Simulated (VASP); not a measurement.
Here is a VASP 6.6.1 calculation.

INCAR

```
SYSTEM = Ag
  PREC = Accurate
  ENCUT = 400
  EDIFF = 1E-6
  ISMEAR = -1
  SIGMA = 0.05
  LREAL = .False.
  LASPH = .True.
  NELM = 120
  ALGO = Normal
  ISIF = 2
  LWAVE = .False.
  LCHARG = .False.
  LDIPOL = .True.
  IDIPOL = 3
  DIPOL = 0.5 0.5 0.462
  GGA = PE
  NBANDS = 12
  GGA_COMPAT = .False.
  NELMDL = -8
```

File KPOINTS:

```
regular mesh
0
Gamma
  12 12 1
  0 0 0
```

The input POSCAR:

```
Ag
1.0
    2.7971058870      0.0000000000      0.0000000000
   -1.3985529435      2.4223647552      0.0000000000
    0.0000000000      0.0000000000     23.8000000000
Ag
1
Direct
    0.0000000000      0.0000000000      0.4621848740
```

Potentials or basis: VASP PAW PBE potentials, release 64 (Ag).

Run with:

```bash
$ cat potpaw_PBE.64/Ag/POTCAR > POTCAR
$ mpirun -np 1 vasp_std > vasp.out
```

(1) Predict the band gap on the k mesh.

Answers

(1) zero (an odd number of electrons rules out a gap without spin polarisation).

The PBE single point behind this took 29 s of wall time on one MPI rank of Intel Xeon (Emerald Rapids). The host was shared with other jobs, which can slow a run.
